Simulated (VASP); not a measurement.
NaLaS2:

```
CELL_PARAMETERS angstrom
2.10852 1.21736 6.61716
-2.10852 1.21736 6.61716
0.00000 -2.43471 6.61716
ATOMIC_POSITIONS crystal
Na 0.50000 0.50000 0.50000
La 0.00000 0.00000 0.00000
S 0.74563 0.74563 0.74563
S 0.25437 0.25437 0.25437
```

- Program: VASP 6.6.1
- Task: relaxation of cell and atoms
- Functional: LDA
- Potentials or basis: VASP PAW LDA potentials, release 64 (Na_pv, La, S)
- Cutoff: 500 eV
- k mesh: 4 × 4 × 4
- Occupations: gaussian, width 0.01 eV
- Spin: no spin polarisation

At the start: pressure -3.3 GPa; volume 25.48 Å³/atom.

Task: Where does the relaxation end?

Result: Over 6 steps the energy falls by 16.3 meV/atom and the volume is 23.86 Å³/atom (-6.3 %); space group R-3m (No. 166, to 0.1 Å) before and after.

The path:
| step | energy change (eV) | largest force (eV/Å) | pressure (GPa) | volume (Å³) |
| --- | --- | --- | --- | --- |
| 1 | 0.0000 | 0.2712 | -3.27 | 101.91 |
| 2 | -0.0485 | 0.2710 | 1.52 | 94.43 |
| 3 | -0.0596 | 0.0985 | -0.06 | 96.58 |
| 4 | -0.0617 | 0.0840 | -0.05 | 96.35 |
| 5 | -0.0652 | 0.0408 | -0.02 | 95.66 |
| 6 | -0.0654 | 0.0277 | -0.01 | 95.45 |

Final structure:
```yaml
crystal:
  lattice:
    - [2.07950, 1.20060, 6.37212]
    - [-2.07950, 1.20060, 6.37212]
    - [0.00000, -2.40120, 6.37212]
  atoms:
    - { symbol: Na, position: [0.50000, 0.50000, 0.50000] }
    - { symbol: La, position: [0.00000, 0.00000, 0.00000] }
    - { symbol: S, position: [0.74625, 0.74625, 0.74625] }
    - { symbol: S, position: [0.25375, 0.25375, 0.25375] }
```

Caveat: the k points lie up to 0.44 Å⁻¹ apart in the final cell.

The LDA cell relaxation behind this (4 atoms in its input) took 2.7 min on one MPI rank of Intel Xeon 6975P-C (Granite Rapids). The command was `mpirun -np 1 vasp_std > vasp.out`. The host was shared with other jobs, which can slow a run.
